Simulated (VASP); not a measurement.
Input of a VASP 6.6.1 run:

Contents of POSCAR:

```
Al3GaN4
1.0
    3.0513037356      0.0000000000      0.0000000000
    0.0000000000      3.0513037356      0.0000000000
    0.0000000000      0.0000000000      8.6094543333
Al N Ga
3 4 1
Direct
    0.0000000000      0.0000000000      0.7537727936
    0.5000000000      0.5000000000      0.0000000000
    0.0000000000      0.0000000000      0.2462272064
    0.0000000000      0.5000000000      0.8767730948
    0.5000000000      0.0000000000      0.1232269052
    0.0000000000      0.5000000000      0.3677958638
    0.5000000000      0.0000000000      0.6322041362
    0.5000000000      0.5000000000      0.5000000000
```

The input INCAR.step1:

```
ALGO = Normal
EDIFF = 1E-4
ENCUT = 520
GGA = PE
ISMEAR = 0
LASPH = True
LCHARG = False
LREAL = False
LWAVE = True
NBANDS = 31
NELM = 80
PREC = Accurate
SIGMA = 0.01
```

The input INCAR.step2:

```
ALGO = Normal
EDIFF = 1E-7
ENCUT = 520
ISIF = 2
ISMEAR = 0
ISTART = 1
LASPH = True
LCHARG = False
LMIXTAU = True
LREAL = False
LWAVE = False
METAGGA = R2SCAN
NBANDS = 31
NELM = 80
PREC = Accurate
SIGMA = 0.01
```

The input KPOINTS:

```
k-points
0
Gamma
  6 6 4
```

Potentials or basis: VASP PAW PBE potentials, release 64 (Al, N, Ga_d).

Command:

```sh
$ cat potpaw_PBE.64/Al/POTCAR potpaw_PBE.64/N/POTCAR potpaw_PBE.64/Ga_d/POTCAR > POTCAR
$ cp INCAR.step1 INCAR
$ mpirun -np 1 vasp_std > vasp.out
$ cp INCAR.step2 INCAR
$ mpirun -np 1 vasp_std > vasp.out
```

What does it give for the largest force?

0.117 eV/Å.

Predict the pressure.

14.6 GPa.

What does it give for the band gap on the k mesh?

3.84 eV (least direct gap 3.97 eV).

Forces in eV/Å, atoms in the order of the input:
```
Al   0.000  0.000  0.032
Al   0.000  0.000  0.000
Al   0.000  0.000 -0.032
N    0.000  0.000 -0.005
N    0.000  0.000  0.005
N    0.000  0.000 -0.117
N    0.000  0.000  0.117
Ga   0.000  0.000  0.000
```

Caveat: the cell stands under pressure; the PAW data sets were made with another functional, which shifts forces and pressure a little. A k mesh can miss the band edges.

Timing: the r2SCAN single point behind this (8 atoms in its input) needed 1.8 min (wall time) on one MPI rank of Intel Xeon 6975P-C (Granite Rapids). The host was shared, so the time is rough.
